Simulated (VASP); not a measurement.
# Na (Fm-3m) in VASP: further runs

Na is run at these levels: r2SCAN+rVV10; tasks: single point.

Program: VASP 6.6.1. These are calculated values, not measurements. Logs are shortened: lines on timing, memory, paths and dates and some standing lists are left out, and cuts for length are marked.

**1. The cell of the first run**

The structure is cubic, space group Fm-3m (No. 225). The conventional cell has a = 3.218 Å, b = 3.218 Å, c = 3.218 Å, α = 90.00°, β = 90.00°, γ = 90.00°. Within 3.0 Å of Na (site symmetry m-3m) lie 12 Na at 2.28 Å.

This isn't the form of Na at room conditions, which is bcc.

**2. Single point, r2SCAN+rVV10**

Input file POSCAR:

```
Na
1.0
    0.0000000000      1.6088717521      1.6088717521
    1.6088717521      0.0000000000      1.6088717521
    1.6088717521      1.6088717521      0.0000000000
Na
1
Direct
    0.0000000000      0.0000000000      0.0000000000
```

Input file INCAR.step1:

```
SYSTEM = Na
PREC = Accurate
ENCUT = 550
ISMEAR = 0
SIGMA = 0.1
LREAL = .False.
LASPH = .True.
NELM = 120
NBANDS = 10
GGA = PE
ALGO = Normal
EDIFF = 1E-5
LWAVE = .True.
LCHARG = .False.
GGA_COMPAT = .False.
```

Input file INCAR.step2:

```
SYSTEM = Na
PREC = Accurate
ENCUT = 550
EDIFF = 1E-6
ISMEAR = 0
SIGMA = 0.1
LREAL = .False.
LASPH = .True.
NELM = 120
ALGO = Normal
ISIF = 2
LWAVE = .False.
LCHARG = .False.
METAGGA = R2SCAN
LMIXTAU = .True.
LUSE_VDW = .True.
IVDW_NL = 2
BPARAM = 11.95
CPARAM = 0.0093
NBANDS = 10
ISTART = 1
GGA_COMPAT = .False.
```

Input file KPOINTS:

```
regular mesh
0
Gamma
  14 14 14
  0 0 0
```

Potentials or basis: VASP PAW PBE potentials, release 64 (Na_pv).

Command:

```console
$ cat potpaw_PBE.64/Na_pv/POTCAR > POTCAR
$ cp INCAR.step1 INCAR
$ mpirun -np 1 vasp_std > vasp.out
$ cp INCAR.step2 INCAR
$ mpirun -np 1 vasp_std > vasp.out
```

OUTCAR:

```text
SYSTEM = Na
   PREC = Accurate
   ENCUT = 550
   EDIFF = 1E-6
   ISMEAR = 0
   LREAL = .False.
   LASPH = .True.
   NELM = 120
   ISIF = 2
   METAGGA = R2SCAN
   IVDW_NL = 2
   BPARAM = 11.95
   ISTART = 1

 ion  position               nearest neighbor table
   1  0.000  0.000  0.000-

  LATTYP: Found a face centered cubic cell.
 ALAT       =     3.2177435042

  Lattice vectors:

 A1 = (   0.0000000000,   1.6088717521,   1.6088717521)
 A2 = (   1.6088717521,   0.0000000000,   1.6088717521)
 A3 = (   1.6088717521,   1.6088717521,   0.0000000000)

Analysis of symmetry for initial positions (statically):
=====================================================================
 Subroutine PRICEL returns:
 Original cell was already a primitive cell.

 Routine SETGRP: Setting up the symmetry group for a
 face centered cubic supercell.

 Subroutine GETGRP returns: Found 48 space group operations
 (whereof 48 operations were pure point group operations)
 out of a pool of 48 trial point group operations.

The static configuration has the point symmetry O_h .

Analysis of symmetry for dynamics (positions and initial velocities):
=====================================================================
 Subroutine PRICEL returns:
 Original cell was already a primitive cell.

 Routine SETGRP: Setting up the symmetry group for a
 face centered cubic supercell.

 Subroutine GETGRP returns: Found 48 space group operations
 (whereof 48 operations were pure point group operations)
 out of a pool of 48 trial point group operations.

The dynamic configuration has the point symmetry O_h .

 Subroutine INISYM returns: Found 48 space group operations
 (whereof 48 operations are pure point group operations),
 and found     1 'primitive' translations

----------------------------------------------------------------------------------------

                                     Primitive cell

  volume of cell :       8.3290

  direct lattice vectors                    reciprocal lattice vectors
     0.000000000  1.608871752  1.608871752    -0.310776791  0.310776791  0.310776791
     1.608871752  0.000000000  1.608871752     0.310776791 -0.310776791  0.310776791
     1.608871752  1.608871752  0.000000000     0.310776791  0.310776791 -0.310776791

  length of vectors
     2.275288252  2.275288252  2.275288252     0.538281192  0.538281192  0.538281192

  position of ions in fractional coordinates (direct lattice)
     0.000000000  0.000000000  0.000000000

  ion indices of the primitive-cell ions
   primitive index   ion index
                 1           1

----------------------------------------------------------------------------------------

 KPOINTS: regular mesh

Automatic generation of k-mesh.
 Grid dimensions read from file:
 generate k-points for:   14   14   14

 Generating k-lattice:

  Cartesian coordinates                     Fractional coordinates (reciprocal lattice)
    -0.022198342  0.022198342  0.022198342     0.071428571  0.000000000  0.000000000
     0.022198342 -0.022198342  0.022198342     0.000000000  0.071428571  0.000000000
     0.022198342  0.022198342 -0.022198342     0.000000000  0.000000000  0.071428571

  Length of vectors
     0.038448657  0.038448657  0.038448657

  Shift w.r.t. Gamma in fractional coordinates (k-lattice)
     0.000000000  0.000000000  0.000000000

 Subroutine IBZKPT returns following result:
 ===========================================

 Found    104 irreducible k-points:

 Following reciprocal coordinates:
            Coordinates               Weight
  0.000000  0.000000  0.000000      1.000000
  0.071429  0.000000  0.000000      8.000000
  0.142857  0.000000  0.000000      8.000000
  0.214286  0.000000  0.000000      8.000000
  0.285714  0.000000  0.000000      8.000000
  0.357143  0.000000  0.000000      8.000000
[... 16 lines left out ...]
  0.214286  0.142857  0.000000     24.000000
  0.285714  0.142857  0.000000     24.000000
 [... further k-points ...]
   k-points           NKPTS =    104   k-points in BZ     NKDIM =    104   number of bands    NBANDS=     10
   number of dos      NEDOS =    301   number of ions     NIONS =      1
   total plane-waves  NPLWV =   5832
   dimension x,y,z NGX =    18 NGY =   18 NGZ =   18
   dimension x,y,z NGXF=    36 NGYF=   36 NGZF=   36
   ions per type =               1
   NGX,Y,Z   is equivalent  to a cutoff of  13.15, 13.15, 13.15 a.u.
   NGXF,Y,Z  is equivalent  to a cutoff of  26.30, 26.30, 26.30 a.u.
 SYSTEM =  Na
   PREC   = accura    normal or accurate (medium, high low for compatibility)
   ISTART =      1    job   : 0-new  1-cont  2-samecut
   ICHARG =      0    charge: 1-file 2-atom 10-const
   ISPIN  =      1    spin polarized calculation?
   LNONCOLLINEAR =      F non collinear calculations
   LSORBIT =      F    spin-orbit coupling
   LASPH  =      T    aspherical Exc in radial PAW
   ENCUT  =  550.0 eV  40.42 Ry    6.36 a.u.   4.35  4.35  4.35*2*pi/ulx,y,z
   NELM   =    120;   NELMIN=  2; NELMDL=  0     # of ELM steps
   EDIFF  = 0.1E-05   stopping-criterion for ELM
   LREAL  =      F    real-space projection
   EDIFFG = 0.1E-04   stopping-criterion for IOM
   NSW    =      0    number of steps for IOM
   IBRION =     -1    ionic relax: 0-MD 1-quasi-New 2-CG
   NFREE  =      0    steps in history (QN), initial steepest desc. (CG)
   ISIF   =      2    stress and relaxation
   ISYM   =      2    0-nonsym 1-usesym 2-fastsym
   POTIM  = 0.5000    time-step for ionic-motion
   TEBEG  =    0.0;   TEEND  =   0.0 temperature during run
   PSTRESS=    0.0 pullay stress
   NELECT =       7.0000    total number of electrons
   NUPDOWN=      -1.0000    fix difference up-down
   EMIN   =  10.00;   EMAX   =-10.00  energy-range for DOS
   EFERMI =   0.00;   METHOD = LEGACY
   ISMEAR =     0;   SIGMA  =   0.10  broadening in eV -4-tet -1-fermi 0-gaus
   EFERMI_NEDOS =   21; number of points for ismear=-14 and -15
   IALGO  =     38    algorithm
   IMIX   =      4    mixing-type and parameters
     AMIX     =   0.40;   BMIX     =  1.00
     AMIX_MAG =   1.60;   BMIX_MAG =  1.00
  volume/ion in A,a.u.               =       8.33        56.21
  Fermi-wavevector in a.u.,A,eV,Ry     =   1.544932  2.919498 32.474596  2.386815
  Thomas-Fermi vector in A             =   2.650383
   LORBIT       =      0    0 simple, 1 ext, 2 COOP (PROOUT), +10 PAW based schemes
   METAGGA = R2SCAN    functional components
   LHFCALC =     F    Hartree Fock is set to
   AEXX    =    0.0000 exact exchange contribution
   IVDW_NL    =     2    kernel type
   BPARAM     =11.9500
   IVDW    =     0    specifies the selected vdW correction
   LEPSILON=     F    determine dielectric tensor
   LRPA    =     F    only Hartree local field effects (RPA)
 non-spin polarized calculation
 Gauss-broadening in eV      SIGMA  =   0.10
  energy-cutoff  :      550.00
  volume of cell :        8.33
 maximum number of plane-waves:       262
 NGX is ok and might be reduce to    18

 number of electron       6.9999996 magnetization

 Free energy of the ion-electron system (eV)
  ---------------------------------------------------
  ext. energy  EPLUGINS =         0.00000000
  ---------------------------------------------------
  free energy    TOTEN  =         1.82872669 eV

  energy without entropy =        1.83110734  energy(sigma->0) =        1.82991702

 E-fermi :  11.6802     XC(G=0): -13.2765

 val. band max:       11.5924408634   @ k =   0.4286   0.3571   0.0000
 cond. band min:      11.6918264778   @ k =   0.5000   0.1429   0.0714
 fundamental gap:      0.0993856144
 Fermi energy:        11.6802151162

 k-point     1 :       0.0000    0.0000    0.0000
  band No.  band energies     occupation
      1     -16.8188      2.00000
      2     -16.8188      2.00000
      3     -16.8188      2.00000
      4       3.4497      2.00000
      5      34.2067      0.00000
      6      34.2067      0.00000
      7      34.2067      0.00000
      8      37.7535      0.00000
      9      39.1653      0.00000
     10      44.8292      0.00000

 k-point     2 :       0.0714    0.0000    0.0000
  band No.  band energies     occupation
      1     -16.9569      2.00000
      2     -16.8305      2.00000
      3     -16.8305      2.00000
      4       3.7356      2.00000
      5      31.7002      0.00000
      6      34.2430      0.00000
      7      34.2430      0.00000
      8      39.1354      0.00000
      9      39.7906      0.00000
     10      43.1819      0.00000

 k-point     3 :       0.1429    0.0000    0.0000
  band No.  band energies     occupation
      1     -17.3324      2.00000
      2     -16.8634      2.00000
      3     -16.8634      2.00000
      4       4.5556      2.00000
      5      28.1294      0.00000
      6      34.2118      0.00000
      7      34.2118      0.00000
      8      38.9461      0.00000
      9      39.8094      0.00000
     10      41.6327      0.00000

 k-point     4 :       0.2143    0.0000    0.0000
  band No.  band energies     occupation
      1     -17.8481      2.00000
      2     -16.9105      2.00000
      3     -16.9105      2.00000
      4       5.8174      2.00000
      5      24.6933      0.00000
      6      33.8201      0.00000
      7      33.8201      0.00000
      8      37.8845      0.00000
      9      39.3085      0.00000
     10      41.1816      0.00000

 k-point     5 :       0.2857    0.0000    0.0000
  band No.  band energies     occupation
      1     -18.3893      2.00000
      2     -16.9623      2.00000
      3     -16.9623      2.00000
      4       7.4142      2.00000
      5      21.5185      0.00000
      6      33.0735      0.00000
      7      33.0735      0.00000
      8      36.7597      0.00000
      9      39.2097      0.00000
     10      41.8076      0.00000

 k-point     6 :       0.3571    0.0000    0.0000
  band No.  band energies     occupation
      1     -18.8530      2.00000
      2     -17.0085      2.00000
      3     -17.0085      2.00000
      4       9.2564      2.00000
      5      18.6257      0.00000
      6      32.3047      0.00000
      7      32.3047      0.00000
      8      36.0612      0.00000
      9      39.1432      0.00000
     10      43.0078      0.00000
[... 183 lines left out ...]
 k-point    21 :      -0.0714    0.0714    0.0000
  band No.  band energies     occupation
      1     -17.1476      2.00000
      2     -16.8933      2.00000
      3     -16.8309      2.00000
      4       4.1976      2.00000
      5      29.7560      0.00000
      6      33.0991      0.00000
      7      34.8039      0.00000
      8      39.1322      0.00000
      9      40.5584      0.00000
     10      41.5632      0.00000

 k-point    22 :       0.1429    0.1429    0.0000
  band No.  band energies     occupation
      1     -17.3343      2.00000
      2     -16.9563      2.00000
      3     -16.9563      2.00000
      4       4.8989      2.00000
      5      28.4988      0.00000
      6      33.1121      0.00000
      7      33.1121      0.00000
      8      34.3863      0.00000
      9      39.1594      0.00000
     10      45.8863      0.00000

 k-point    23 :       0.2143    0.1429    0.0000
  band No.  band energies     occupation
      1     -17.6626      2.00000
      2     -17.0227      2.00000
      3     -17.0083      2.00000
      4       5.8055      2.00000
      5      26.3859      0.00000
      6      31.0835      0.00000
      7      32.7604      0.00000
      8      34.3187      0.00000
      9      39.1338      0.00000
     10      46.2815      0.00000

 k-point    24 :       0.2857    0.1429    0.0000
  band No.  band energies     occupation
      1     -18.0978      2.00000
      2     -17.0852      2.00000
      3     -17.0712      2.00000
      4       7.1030      2.00000
      5      23.6415      0.00000
      6      29.0543      0.00000
      7      32.3968      0.00000
      8      35.5815      0.00000
      9      39.1297      0.00000
     10      45.0002      0.00000

 [... further k-points ...]

------------------------ aborting loop because EDIFF is reached ----------------------------------------

  FORCE on cell =-STRESS in cart. coord.  units (eV):
  Direction    XX          YY          ZZ          XY          YZ          ZX
  --------------------------------------------------------------------------------------
  -------------------------------------------------------------------------------------
  Total       10.3845316     10.3845316     10.3845316      0.0000000      0.0000000     -0.0000000
  in kB     1997.5755769   1997.5755769   1997.5755769      0.0000000      0.0000000     -0.0000000
  external PRESSURE =    1997.5755769 kB  Pullay stress =       0.0000000 kB

 VOLUME and BASIS-vectors are now :
 -----------------------------------------------------------------------------
  energy-cutoff  :      550.00
  volume of cell :        8.33
      direct lattice vectors                 reciprocal lattice vectors
     0.000000000  1.608871752  1.608871752    -0.310776791  0.310776791  0.310776791
     1.608871752  0.000000000  1.608871752     0.310776791 -0.310776791  0.310776791
     1.608871752  1.608871752  0.000000000     0.310776791  0.310776791 -0.310776791

 POSITION                                       TOTAL-FORCE (eV/Angst)
 -----------------------------------------------------------------------------------
      0.00000      0.00000      0.00000         0.000000      0.000000     -0.000000
 -----------------------------------------------------------------------------------
    total drift:                                0.000000     -0.000000     -0.000000

  FREE ENERGIE OF THE ION-ELECTRON SYSTEM (eV)
  ---------------------------------------------------
  free  energy   TOTEN  =         1.8287266942 eV

  energy  without entropy=        1.8311073376  energy(sigma->0) =        1.82991702
```

Run time: 38 s. Hardware: 1 thread of Intel Xeon (Emerald Rapids), shared host; peak memory 0.16 GiB.

Results:

```
Free energy            : 1.8287 eV
Pressure               : 199.8 GPa
Band gap on the k mesh : zero (an odd number of electrons rules out a gap without spin polarisation)
```

Levels at points of the mesh, in eV from the Fermi level:
```tsv
k point	band 1	band 2	band 3	band 4	band 5	band 6	band 7	band 8	band 9
(0.00, 0.00, 0.00)	-28.50	-28.50	-28.50	-8.23	22.53	22.53	22.53	26.07	27.49
(0.50, 0.00, 0.00)	-30.95	-28.73	-28.73	1.41	2.32	19.90	19.90	23.96	27.39
(0.50, 0.50, 0.00)	-30.66	-29.22	-29.22	1.84	5.70	9.33	20.11	20.11	27.08
```

Caveat: the cell stands under pressure; the PAW data sets were made with another functional, which shifts forces and pressure a little.

**3. Single point, r2SCAN+rVV10**

This run uses another cell than the first one, of 10.06 Å³/atom.

Input file POSCAR:

```
Na
1.0
    0.0000000000      1.7136561642      1.7136561642
    1.7136561642      0.0000000000      1.7136561642
    1.7136561642      1.7136561642      0.0000000000
Na
1
Direct
    0.0000000000      0.0000000000      0.0000000000
```

Input file INCAR.step1:

```
ALGO = Normal
EDIFF = 1E-5
ENCUT = 550
GGA = PE
GGA_COMPAT = False
ISMEAR = 0
LASPH = True
LCHARG = False
LREAL = False
LWAVE = True
NBANDS = 10
NELM = 120
PREC = Accurate
SIGMA = 0.1
```

Input file INCAR.step2:

```
ALGO = Normal
BPARAM = 11.95
CPARAM = 0.0093
EDIFF = 1E-6
ENCUT = 550
GGA_COMPAT = False
ISIF = 2
ISMEAR = 0
ISTART = 1
IVDW_NL = 2
LASPH = True
LCHARG = False
LMIXTAU = True
LREAL = False
LUSE_VDW = True
LWAVE = False
METAGGA = R2SCAN
NBANDS = 10
NELM = 120
PREC = Accurate
SIGMA = 0.1
```

Input file KPOINTS:

```
k-points
0
Gamma
  22 22 22
```

Potentials or basis: VASP PAW PBE potentials, release 64 (Na_pv).

Command:

```console
$ cat potpaw_PBE.64/Na_pv/POTCAR > POTCAR
$ cp INCAR.step1 INCAR
$ mpirun -np 1 vasp_std > vasp.out
$ cp INCAR.step2 INCAR
$ mpirun -np 1 vasp_std > vasp.out
```

It took 2.8 min on 1 thread of Intel Xeon 8481C, shared host; peak memory 0.2 GiB.

It converged, with:

| Item | Value |
| --- | --- |
| Free energy | 0.1439 eV |
| Pressure | 119.3 GPa |
| Band gap on the k mesh | zero (an odd number of electrons rules out a gap without spin polarisation) |

Levels at points of the mesh, in eV from the Fermi level:
```
           k point  band 1  band 2  band 3  band 4  band 5  band 6  band 7  band 8  band 9
(0.00, 0.00, 0.00)  -27.54  -27.54  -27.54   -7.61   21.13   21.13   21.13   24.12   29.07
(0.50, 0.00, 0.00)  -29.15  -27.70  -27.70    1.06    2.26   18.77   18.77   22.20   29.36
(0.50, 0.50, 0.00)  -28.97  -28.02  -28.02    2.44    4.79    9.36   17.92   17.92   27.40
```

Caveat: the cell stands under pressure; the PAW data sets were made with another functional, which shifts forces and pressure a little.

**4. Single point, r2SCAN+rVV10**

This run uses another cell than the first one, of 6.39 Å³/atom.

Input file POSCAR:

```
Na
1.0
    0.0000000000      1.4727474140      1.4727474140
    1.4727474140      0.0000000000      1.4727474140
    1.4727474140      1.4727474140      0.0000000000
Na
1
Direct
    0.0000000000      0.0000000000      0.0000000000
```

Input file INCAR.step1:

```
SYSTEM = Na
PREC     = Accurate       ! precision mode
ENCUT    = 550            ! plane-wave cutoff, eV
ISMEAR   = 0              ! smearing method
SIGMA    = 0.1            ! smearing width, eV
LREAL    = .False.        ! projectors in reciprocal space
LASPH    = .True.         ! aspherical terms in the spheres
NELM     = 120            ! most SCF steps
NBANDS   = 10             ! bands
GGA      = PE             ! functional
ALGO     = Normal         ! electronic algorithm
EDIFF    = 1E-5           ! SCF threshold, eV
LWAVE    = .True.         ! write WAVECAR
LCHARG   = .False.        ! write CHGCAR
GGA_COMPAT= .False.
```

Input file INCAR.step2:

```
SYSTEM = Na
PREC     = Accurate       ! precision mode
ENCUT    = 550            ! plane-wave cutoff, eV
EDIFF    = 1E-6           ! SCF threshold, eV
ISMEAR   = 0              ! smearing method
SIGMA    = 0.1            ! smearing width, eV
LREAL    = .False.        ! projectors in reciprocal space
LASPH    = .True.         ! aspherical terms in the spheres
NELM     = 120            ! most SCF steps
ALGO     = Normal         ! electronic algorithm
ISIF     = 2              ! what is computed and relaxed
LWAVE    = .False.        ! write WAVECAR
LCHARG   = .True.         ! write CHGCAR
METAGGA  = R2SCAN         ! meta-GGA
LMIXTAU  = .True.       
LUSE_VDW = .True.       
IVDW_NL  = 2            
BPARAM   = 11.95        
CPARAM   = 0.0093       
LELF     = .True.         ! ELF
LVHAR    = .True.       
NBANDS   = 10             ! bands
ISTART   = 1            
GGA_COMPAT= .False.
```

Input file KPOINTS:

```
regular mesh
0
Gamma
  22 22 22
  0 0 0
```

Command:

```console
$ cat potpaw_PBE.64/Na_pv/POTCAR > POTCAR
$ cp INCAR.step1 INCAR
$ mpirun -np 1 vasp_std > vasp.out
$ cp INCAR.step2 INCAR
$ mpirun -np 1 vasp_std > vasp.out
```

It took 47 s on 1 thread of Intel Xeon (Emerald Rapids), shared host; peak memory 0.16 GiB.

The run converged. Its results:

```yaml
Free_energy: 5.2650 eV
Pressure: 398.7 GPa
Band_gap_on_the_k_mesh: zero (an odd number of electrons rules out a gap without spin polarisation)
```

Levels at points of the mesh, in eV from the Fermi level:
```
           k point  band 2  band 3  band 4  band 5  band 6  band 7
(0.00, 0.00, 0.00)  -30.48  -30.48   -9.07   23.83   24.23   24.23
(0.50, 0.00, 0.00)  -30.87  -30.87    1.92    2.09   21.14   21.14
(0.50, 0.50, 0.00)  -31.71  -31.71    0.29    7.15    8.66   23.34
```

Caveat: atoms lie so close that the PAW spheres overlap strongly, which falsifies energies and pressures; the cell stands under pressure; the PAW data sets were made with another functional, which shifts forces and pressure a little.

(Part 1 of 2 ends here.)

The gap in the log of VASP goes by the Fermi energy; the results here count the filled bands.